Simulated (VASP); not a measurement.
Here is a VASP 6.6.1 calculation.

Contents of INCAR:

```
  PREC = Accurate
  ENCUT = 750
  EDIFF = 1E-7
  ISMEAR = -1
  SIGMA = 0.05
  LREAL = False
  LASPH = True
  NELM = 120
  ALGO = Normal
  ISIF = 3
  LWAVE = False
  LCHARG = False
  GGA = CA
  IBRION = 2
  NSW = 60
  EDIFFG = -0.03
  PSTRESS = 100.0
  GGA_COMPAT = False
  NELMIN = 4
```

KPOINTS

```
Automatic mesh
0
Gamma
  5 5 5
```

The input POSCAR:

```
Li3Au
1.0
    3.9700000000      0.0000000000      0.0000000000
    0.0000000000      3.9700000000      0.0000000000
    0.0000000000      0.0000000000      3.9700000000
Au Li
1 3
Direct
    0.0000000000      0.0000000000      0.0000000000
    0.0000000000      0.5000000000      0.5000000000
    0.5000000000      0.0000000000      0.5000000000
    0.5000000000      0.5000000000      0.0000000000
```

Potentials or basis: VASP PAW LDA potentials, release 64 (Au, Li_sv).

The run is started by

```sh
$ cat potpaw_LDA.64/Au/POTCAR potpaw_LDA.64/Li_sv/POTCAR > POTCAR
$ mpirun -np 1 vasp_std > vasp.out
```

(1) Predict the relaxed cell.

(2) Estimate the band gap on the k mesh.

(3) Predict the relaxed volume.

(4) Predict the space group after relaxing (to 0.1 Å).

Results:

(1) a = 3.654 Å, b = 3.654 Å, c = 3.654 Å, α = 90.00°, β = 90.00°, γ = 90.00°.

(2) zero (bands 10 and 11 overlap by 2.10 eV).

(3) 12.19 Å³/atom.

(4) Pm-3m (No. 221).

Caveat: the cell is relaxed towards a set pressure, so the run minimises the enthalpy, not the energy; the volume moved by over 15 % at a fixed basis, so the end points are rough; spin-orbit coupling is left out, which moves the levels of the heavy elements.

The LDA cell relaxation behind this (4 atoms in its input) needed 43 s on one MPI rank of Intel Xeon (Emerald Rapids). The host was shared with other jobs.
